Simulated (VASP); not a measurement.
# H10C2S in VASP: a series of runs

Runs on H10C2S. Level: LDA. Tasks: single point, relaxation of the atoms.

All numbers are computed with VASP 6.6.1; they aren't measurements. Logs are shortened: lines on timing, memory, paths and dates and some standing lists are left out, and cuts for length are marked.

**1. The cell of the first run**

The cell holds a disordered packing, 39 atoms: a = 8.233 Å, b = 8.233 Å, c = 8.233 Å, α = 90.00°, β = 90.00°, γ = 90.00°.

**2. Single point, LDA**

INCAR

```
SYSTEM = H10C2S
PREC     = Accurate       ! precision mode
ENCUT    = 520            ! plane-wave cutoff, eV
EDIFF    = 1E-6           ! SCF threshold, eV
ISMEAR   = -1             ! smearing method
SIGMA    = 0.05           ! smearing width, eV
LREAL    = Auto         
LASPH    = .True.         ! aspherical terms in the spheres
NELM     = 80             ! most SCF steps
ALGO     = Normal         ! electronic algorithm
ISIF     = 2              ! what is computed and relaxed
LWAVE    = .False.        ! write WAVECAR
LCHARG   = .False.        ! write CHGCAR
GGA      = CA             ! functional
NBANDS   = 61             ! bands
```

KPOINTS

```
regular mesh
0
Gamma
  1 1 1
  0 0 0
```

POSCAR

```
H10C2S
1.0
    8.2327460000      0.0000000000      0.0000000000
    0.0000000000      8.2327460000      0.0000000000
    0.0000000000      0.0000000000      8.2327460000
S H C
3 30 6
Direct
    0.9366480927      0.1067899968      0.2067933225
    0.6957887566      0.5884001283      0.2061085254
    0.6752867956      0.4069778004      0.6213145678
    0.9284959508      0.1912107195      0.0655027632
    0.9423012549     -0.0367842810      0.1238395058
    0.7669519340      0.4539689389      0.1449701678
    0.8102362288      0.6854291617      0.1404271391
    0.7190691601      0.3365531767      0.4799774342
    0.5278182604      0.3362667405      0.6189007325
    0.4421431615      0.0739410718      0.0556394421
    0.2806547813     -0.0708834018      0.0651542018
    0.3322762504      0.0218330951     -0.1247171330
    0.2358909395      0.1377545976      0.0322840510
    0.6977223434      1.0321974828      0.5898658745
    0.5414771748      0.9082955980      0.6767738614
    0.7363238875      0.8237233030      0.6372679111
    0.6065206084      0.8731453592      0.4720365699
    0.3305467401      0.5133021894      0.2539072118
    0.1977416547      0.6379421123      0.3722089315
    0.1392260272      0.5762773039      0.1721292702
    0.2997986744      0.7204563844      0.1992683255
    0.3370828560     -0.0306228159      0.4868642317
    0.1843869046      0.0995869197      0.4063485895
    0.1590893623      0.0153896742      0.6036628131
    0.1428622498     -0.1106232478      0.4274427300
    0.9547842978      0.8323873205      0.7086420844
    0.8763130088      0.7116733701      0.8716525804
    1.0902425272      0.7099323322      0.8260102458
    0.9471293507      0.6166763459      0.6908544452
    0.0106295834      0.4149788514      0.6602259549
    0.1674263909      0.2707981042      0.7070559675
    0.1007693175      0.2963753193      0.5027303798
   -0.0296916275      0.2018445505      0.6468379967
    0.3230981873      0.0408436217      0.0066562419
    0.6454120259      0.9098855309      0.5937970563
    0.2415203717      0.6118772242      0.2493780520
    0.2064390675     -0.0071806843      0.4815695093
    0.9676928457      0.7178366376      0.7748250315
    0.0621618033      0.2966383685      0.6296950142
```

Potentials or basis: VASP PAW LDA potentials, release 64 (S, H, C).

Started as:

```sh
$ cat potpaw_LDA.64/S/POTCAR potpaw_LDA.64/H/POTCAR potpaw_LDA.64/C/POTCAR > POTCAR
$ mpirun -np 1 vasp_gam > vasp.out
```

OUTCAR:

```text
SYSTEM = H10C2S
   PREC = Accurate
   ENCUT = 520
   EDIFF = 1E-6
   ISMEAR = -1
   LREAL = Auto
   LASPH = .True.
   NELM = 80
   ISIF = 2
   GGA = CA

 ion  position               nearest neighbor table
   1  0.937  0.107  0.207-   4 1.36   5 1.37
   2  0.696  0.588  0.206-   7 1.35   6 1.35
   3  0.675  0.407  0.621-   9 1.35   8 1.35
   4  0.928  0.191  0.066-   1 1.36
   5  0.942  0.963  0.124-   1 1.37
   6  0.767  0.454  0.145-   2 1.35
   7  0.810  0.685  0.140-   2 1.35
   8  0.719  0.337  0.480-   3 1.35
   9  0.528  0.336  0.619-   3 1.35
[... 22 lines left out ...]
  32  0.101  0.296  0.503-  39 1.09
  33  0.970  0.202  0.647-  39 1.10
  34  0.323  0.041  0.007-  13 1.09  10 1.09  12 1.10  11 1.10
  35  0.645  0.910  0.594-  16 1.09  17 1.09  15 1.09  14 1.10
  36  0.242  0.612  0.249-  18 1.09  19 1.09  21 1.10  20 1.10
  37  0.206  0.993  0.482-  23 1.09  22 1.09  24 1.09  25 1.09
  38  0.968  0.718  0.775-  26 1.09  28 1.10  29 1.10  27 1.10
  39  0.062  0.297  0.630-  30 1.09  32 1.09  33 1.10  31 1.10

  LATTYP: Found a simple cubic cell.
 ALAT       =     8.2327460000

  Lattice vectors:

 A1 = (   8.2327460000,   0.0000000000,   0.0000000000)
 A2 = (   0.0000000000,   8.2327460000,   0.0000000000)
 A3 = (   0.0000000000,   0.0000000000,   8.2327460000)

Analysis of symmetry for initial positions (statically):
=====================================================================
 Subroutine PRICEL returns:
 Original cell was already a primitive cell.

 Routine SETGRP: Setting up the symmetry group for a
 simple cubic supercell.

 Subroutine GETGRP returns: Found  1 space group operations
 (whereof  1 operations were pure point group operations)
 out of a pool of 48 trial point group operations.

The static configuration has the point symmetry C_1 .

Analysis of symmetry for dynamics (positions and initial velocities):
=====================================================================
 Subroutine PRICEL returns:
 Original cell was already a primitive cell.

 Routine SETGRP: Setting up the symmetry group for a
 simple cubic supercell.

 Subroutine GETGRP returns: Found  1 space group operations
 (whereof  1 operations were pure point group operations)
 out of a pool of 48 trial point group operations.

The dynamic configuration has the point symmetry C_1 .

 Subroutine INISYM returns: Found  1 space group operations
 (whereof  1 operations are pure point group operations),
 and found     1 'primitive' translations

----------------------------------------------------------------------------------------

                                     Primitive cell

  volume of cell :     557.9999

  direct lattice vectors                    reciprocal lattice vectors
     8.232746000  0.000000000  0.000000000     0.121466155  0.000000000  0.000000000
     0.000000000  8.232746000  0.000000000     0.000000000  0.121466155  0.000000000
     0.000000000  0.000000000  8.232746000     0.000000000  0.000000000  0.121466155

  length of vectors
     8.232746000  8.232746000  8.232746000     0.121466155  0.121466155  0.121466155

  position of ions in fractional coordinates (direct lattice)
     0.936648093  0.106789997  0.206793322
     0.695788757  0.588400128  0.206108525
     0.675286796  0.406977800  0.621314568
     0.928495951  0.191210719  0.065502763
     0.942301255  0.963215719  0.123839506
     0.766951934  0.453968939  0.144970168
[... 31 lines left out ...]
     0.967692846  0.717836638  0.774825032
     0.062161803  0.296638368  0.629695014

  ion indices of the primitive-cell ions
   primitive index   ion index
                 1           1
                 2           2
                 3           3
                 4           4
                 5           5
                 6           6
[... 31 lines left out ...]
                38          38
                39          39

----------------------------------------------------------------------------------------

 KPOINTS: regular mesh

Automatic generation of k-mesh.
 Grid dimensions read from file:
[... 44 lines left out ...]
   TEBEG  =    0.0;   TEEND  =   0.0 temperature during run
   PSTRESS=    0.0 pullay stress
   NELECT =      72.0000    total number of electrons
   NUPDOWN=      -1.0000    fix difference up-down
   EMIN   =  10.00;   EMAX   =-10.00  energy-range for DOS
   EFERMI =   0.00;   METHOD = LEGACY
   ISMEAR =    -1;   SIGMA  =   0.05  broadening in eV -4-tet -1-fermi 0-gaus
   EFERMI_NEDOS =   21; number of points for ismear=-14 and -15
   IALGO  =     38    algorithm
   IMIX   =      4    mixing-type and parameters
     AMIX     =   0.40;   BMIX     =  1.00
     AMIX_MAG =   1.60;   BMIX_MAG =  1.00
  volume/ion in A,a.u.               =      14.31        96.55
  Fermi-wavevector in a.u.,A,eV,Ry     =   0.827258  1.563291  9.311225  0.684356
  Thomas-Fermi vector in A             =   1.939431
   LORBIT       =      0    0 simple, 1 ext, 2 COOP (PROOUT), +10 PAW based schemes
   GGA     = CA    functional components
   LHFCALC =     F    Hartree Fock is set to
   AEXX    =    0.0000 exact exchange contribution
   IVDW    =     0    specifies the selected vdW correction
   LEPSILON=     F    determine dielectric tensor
   LRPA    =     F    only Hartree local field effects (RPA)
 non-spin polarized calculation
  energy-cutoff  :      520.00
  volume of cell :      558.00
 maximum number of plane-waves:      7578
 NGX is ok and might be reduce to    64
   NGX = 31   NGY = 31   NGZ = 31

 number of electron      71.9999997 magnetization

 Free energy of the ion-electron system (eV)
  ---------------------------------------------------
  ext. energy  EPLUGINS =         0.00000000
  ---------------------------------------------------
  free energy    TOTEN  =      -184.03256051 eV

  energy without entropy =     -184.03256051  energy(sigma->0) =     -184.03256051

 E-fermi :  -2.1932     XC(G=0):  -6.0917

 val. band max:       -3.3826770993   @ k =   0.0000   0.0000   0.0000
 cond. band min:       0.2308169894   @ k =   0.0000   0.0000   0.0000
 fundamental gap:      3.6134940887
 Fermi energy:        -2.1932298153

 k-point     1 :       0.0000    0.0000    0.0000
  band No.  band energies     occupation
      1     -16.1832      2.00000
      2     -16.0207      2.00000
      3     -15.7663      2.00000
      4     -14.7298      2.00000
      5     -14.4898      2.00000
      6     -14.3646      2.00000
[... 40 lines left out ...]
     47       3.2585      0.00000
     48       3.5281      0.00000
 [bands above 48 left out]

------------------------ aborting loop because EDIFF is reached ----------------------------------------

  FORCE on cell =-STRESS in cart. coord.  units (eV):
  Direction    XX          YY          ZZ          XY          YZ          ZX
  --------------------------------------------------------------------------------------
  -------------------------------------------------------------------------------------
  Total        2.8180117      1.9089467      0.5053305     -1.1795195      0.1987656      0.0588077
  in kB        8.0913173      5.4811316      1.4509483     -3.3867376      0.5707129      0.1688537
  external PRESSURE =       5.0077991 kB  Pullay stress =       0.0000000 kB

 VOLUME and BASIS-vectors are now :
 -----------------------------------------------------------------------------
  energy-cutoff  :      520.00
  volume of cell :      558.00
      direct lattice vectors                 reciprocal lattice vectors
     8.232746000  0.000000000  0.000000000     0.121466155  0.000000000  0.000000000
     0.000000000  8.232746000  0.000000000     0.000000000  0.121466155  0.000000000
     0.000000000  0.000000000  8.232746000     0.000000000  0.000000000  0.121466155

 POSITION                                       TOTAL-FORCE (eV/Angst)
 -----------------------------------------------------------------------------------
      7.71119      0.87917      1.70248        -0.196542     -0.057420     -0.258050
      5.72825      4.84415      1.69684        -0.078803      0.087926      0.094888
      5.55946      3.35054      5.11513        -0.061588      0.052745      0.124663
      7.64407      1.57419      0.53927        -0.049993     -0.048410      0.016451
      7.75773      7.92991      1.01954         0.030351      0.260586      0.150831
      6.31412      3.73741      1.19350         0.040403     -0.084641     -0.064414
[... 31 lines left out ...]
      7.96677      5.90977      6.37894         0.115216      0.082223      0.090326
      0.51176      2.44215      5.18412         0.034743      0.041372      0.068409
 -----------------------------------------------------------------------------------
    total drift:                               -0.012766     -0.007740      0.003255

  FREE ENERGIE OF THE ION-ELECTRON SYSTEM (eV)
  ---------------------------------------------------
  free  energy   TOTEN  =      -184.0325605107 eV

  energy  without entropy=     -184.0325605106  energy(sigma->0) =     -184.03256051
```

It took 59 s on 1 thread of Intel Xeon Platinum 8259CL at 2.50GHz (Skylake/Cascade Lake), shared host; peak memory 0.42 GiB.

What came out:

* Free energy: -184.0326 eV
* Pressure: 0.5 GPa
* Largest force: 0.329 eV/Å
* Band gap on the k mesh: 3.61 eV

Forces on the atoms (eV/Å):
```
S   -0.197 -0.057 -0.258
S   -0.079  0.088  0.095
S   -0.062  0.053  0.125
H   -0.050 -0.048  0.016
H    0.030  0.261  0.151
H    0.040 -0.085 -0.064
H    0.084  0.038 -0.099
H    0.006 -0.058 -0.050
H   -0.105 -0.046 -0.050
H    0.132  0.010  0.023
H   -0.039 -0.118  0.046
H    0.040 -0.029 -0.155
H   -0.090  0.109  0.025
H    0.020  0.115 -0.007
H   -0.141  0.025  0.072
H    0.010 -0.112  0.006
H   -0.079 -0.033 -0.154
H    0.083 -0.087  0.003
H   -0.049  0.008  0.119
H   -0.107 -0.038 -0.072
H    0.081  0.100 -0.022
H    0.189 -0.170  0.033
H    0.013  0.063 -0.122
H    0.000 -0.054  0.121
H    0.005 -0.191 -0.055
H    0.071  0.133 -0.016
H   -0.111  0.002  0.098
H    0.142 -0.058  0.075
H   -0.047 -0.003 -0.065
H   -0.034  0.086  0.125
H    0.082  0.009  0.064
H    0.032  0.076 -0.146
H   -0.096 -0.023  0.016
C    0.036  0.011 -0.056
C   -0.006  0.054 -0.022
C   -0.046 -0.041  0.009
C    0.092 -0.111  0.033
C    0.115  0.082  0.090
C    0.035  0.041  0.068
```

Stress tensor (GPa, compression positive):
```
 0.81 -0.34  0.02
-0.34  0.55  0.06
 0.02  0.06  0.15
```

Caveat: the k points lie up to 0.76 Å⁻¹ apart.

**3. Relaxation of the atoms, LDA**

INCAR

```
ALGO     = Normal         # electronic algorithm
EDIFF    = 1E-6           # SCF threshold, eV
EDIFFG   = -0.3           # ionic threshold
ENCUT    = 520            # plane-wave cutoff, eV
IBRION   = 2              # ionic algorithm
ISIF     = 2              # what is computed and relaxed
ISMEAR   = -1             # smearing method
LASPH    = T              # aspherical terms in the spheres
LCHARG   = F              # write CHGCAR
LREAL    = Auto         
LWAVE    = F              # write WAVECAR
NELM     = 60             # most SCF steps
NSW      = 35             # ionic steps
PREC     = Accurate       # precision mode
SIGMA    = 0.05           # smearing width, eV
```

KPOINTS

```
k-points
0
Gamma
  1 1 1
```

POSCAR

```
H10C2S
1.0
    8.2327460000      0.0000000000      0.0000000000
    0.0000000000      8.2327460000      0.0000000000
    0.0000000000      0.0000000000      8.2327460000
S H C
3 30 6
Direct
    0.9593984000      0.0987479000      0.2074837000
    0.6948528000      0.5862919000      0.2053500000
    0.6795623000      0.4075145000      0.6187572000
    0.9353066000      0.1911072000      0.0757247000
    0.9401629000     -0.0402923000      0.1252101000
    0.7668796000      0.4528948000      0.1462867000
    0.8080342000      0.6859623000      0.1443017000
    0.7201151000      0.3376926000      0.4775075000
    0.5323551000      0.3382828000      0.6216045000
    0.4391934000      0.0747773000      0.0573640000
    0.2799631000     -0.0710733000      0.0668080000
    0.3297645000      0.0225102000     -0.1215476000
    0.2336620000      0.1375130000      0.0341912000
    0.6986506000      1.0311003000      0.5906653000
    0.5454133000      0.9060945000      0.6778878000
    0.7421140000      0.8251090000      0.6395984000
    0.6103682000      0.8715231000      0.4746599000
    0.3307034000      0.5140357000      0.2535019000
    0.1988118000      0.6384974000      0.3711020000
    0.1402742000      0.5764339000      0.1725136000
    0.2992413000      0.7206025000      0.1982189000
    0.3290260000     -0.0189504000      0.4847054000
    0.1749235000      0.1112311000      0.4071096000
    0.1538651000      0.0241085000      0.6037872000
    0.1370754000     -0.1005389000      0.4280117000
    0.9466521000      0.8294854000      0.7048319000
    0.8757379000      0.7101144000      0.8704750000
    1.0863413000      0.7133901000      0.8219844000
    0.9466947000      0.6138259000      0.6904485000
    0.0126498000      0.4082290000      0.6510395000
    0.1673529000      0.2675574000      0.7057602000
    0.1041863000      0.2839840000      0.4997115000
   -0.0277845000      0.1959544000      0.6465121000
    0.3206457000      0.0409318000      0.0092039000
    0.6491365000      0.9084567000      0.5957029000
    0.2422576000      0.6123924000      0.2488341000
    0.1987225000      0.0039626000      0.4809035000
    0.9638565000      0.7167040000      0.7719349000
    0.0641011000      0.2889312000      0.6257558000
```

Potentials or basis: VASP PAW LDA potentials, release 64 (S, H, C).

Started as:

```sh
$ cat potpaw_LDA.64/S/POTCAR potpaw_LDA.64/H/POTCAR potpaw_LDA.64/C/POTCAR > POTCAR
$ mpirun -np 1 vasp_gam > vasp.out
```

Wall time 8.4 min (1 thread of Intel Xeon Platinum 8259CL at 2.50GHz (Skylake/Cascade Lake), shared host); peak memory 0.43 GiB.

The run converged. Its results:

```
Free energy                  : -184.1780 eV
Energy gained by relaxing    : 12.0 meV/atom
Ionic steps                  : 18
Pressure after relaxing      : 0.2 GPa
Largest force after relaxing : 0.264 eV/Å
Band gap on the k mesh       : 3.69 eV
```

Forces on the atoms (eV/Å):
```
S    0.009 -0.071  0.051
S    0.086 -0.054 -0.021
S    0.009 -0.031 -0.052
H   -0.028  0.202 -0.168
H    0.018 -0.043  0.126
H   -0.088  0.014  0.026
H    0.023  0.071 -0.060
H   -0.012  0.035  0.085
H   -0.111 -0.035 -0.024
H    0.035  0.005  0.051
H   -0.041 -0.161  0.055
H   -0.040 -0.012 -0.073
H   -0.009  0.038 -0.017
H    0.055  0.034 -0.010
H   -0.114 -0.023  0.058
H   -0.007  0.010  0.008
H   -0.063 -0.012 -0.092
H    0.001 -0.036  0.009
H   -0.014 -0.031  0.050
H   -0.056 -0.018 -0.059
H    0.043  0.101 -0.029
H    0.084 -0.011 -0.052
H    0.008  0.020 -0.017
H   -0.013  0.039 -0.041
H   -0.085 -0.134 -0.077
H    0.001  0.083  0.047
H   -0.136  0.083  0.207
H    0.035 -0.049  0.067
H   -0.006 -0.010 -0.121
H   -0.062  0.202  0.057
H    0.056 -0.063 -0.013
H   -0.043  0.009  0.134
H   -0.063 -0.143 -0.018
C    0.068  0.124 -0.090
C    0.106 -0.001 -0.002
C   -0.002 -0.116  0.041
C    0.003  0.009  0.161
C    0.143  0.069 -0.071
C    0.209 -0.095 -0.126
```

Stress tensor (GPa, compression positive):
```
 0.38 -0.12  0.03
-0.12  0.44  0.00
 0.03  0.00 -0.24
```

The path:
```csv
step,energy change (eV),largest force (eV/Å),pressure (GPa)
1,0.0000,0.6747,1.39
2,-0.0458,0.8340,-0.26
3,-0.0693,0.5301,0.33
4,-0.1149,0.7414,-0.03
5,-0.1158,0.9031,-0.09
6,-0.1475,0.6429,-0.08
7,-0.2043,0.4044,-0.02
8,-0.1538,1.8573,0.09
9,-0.2117,0.6042,0.00
10,-0.2478,0.4494,0.04
11,-0.3042,0.3679,0.17
12,-0.3060,0.4023,0.20
13,-0.3355,0.3434,0.23
14,-0.3943,0.5973,0.30
15,-0.3940,1.6400,0.38
16,-0.4129,1.1265,0.35
17,-0.4316,0.9096,0.31
18,-0.4669,0.2640,0.19
```

Final structure:
```
S H C
1.0
     8.23275    0.00000    0.00000
     0.00000    8.23275    0.00000
     0.00000    0.00000    8.23275
S H C
3 30 6
Direct
  0.90553 0.11557 0.19881
  0.69880 0.59224 0.20683
  0.66741 0.40521 0.62482
  0.91996 0.18998 0.05399
  0.94596 0.97372 0.12599
  0.76608 0.45575 0.14356
  0.81326 0.68432 0.13383
  0.71735 0.33532 0.48432
  0.52075 0.33357 0.61427
  0.44505 0.07235 0.05217
  0.28190 0.92907 0.06218
  0.33564 0.02140 0.87226
  0.23849 0.13868 0.02949
  0.69520 0.03267 0.58861
  0.53659 0.91242 0.67418
  0.72932 0.82123 0.63397
  0.60115 0.87636 0.46888
  0.32971 0.51195 0.25427
  0.19600 0.63628 0.37307
  0.13821 0.57597 0.17222
  0.30020 0.71945 0.20147
  0.34587 0.95120 0.49094
  0.19675 0.08724 0.40526
  0.16768 0.00194 0.60420
  0.15261 0.87633 0.42784
  0.96611 0.83760 0.71550
  0.87846 0.71437 0.87350
  0.09395 0.70493 0.83140
  0.94740 0.62336 0.69231
  0.01025 0.41992 0.67293
  0.16711 0.27548 0.70876
  0.09765 0.31162 0.50459
  0.96830 0.21019 0.64789
  0.32505 0.04046 0.00384
  0.64072 0.91104 0.59130
  0.24050 0.61089 0.25008
  0.21616 0.97981 0.48165
  0.97215 0.72084 0.77944
  0.06101 0.30436 0.63328
```

Levels at points of the mesh, in eV from the valence-band top:
```tsv
k point	band 32	band 33	band 34	band 35	band 36	band 37	band 38	band 39	band 40	band 41
(0.00, 0.00, 0.00)	-2.64	-2.50	-0.57	-0.51	0.00	3.69	4.64	5.00	5.17	5.43
```

Caveat: the k points lie up to 0.76 Å⁻¹ apart; the relaxation stopped at a loose force limit of 0.3 eV/Å, so its end isn't a converged minimum.
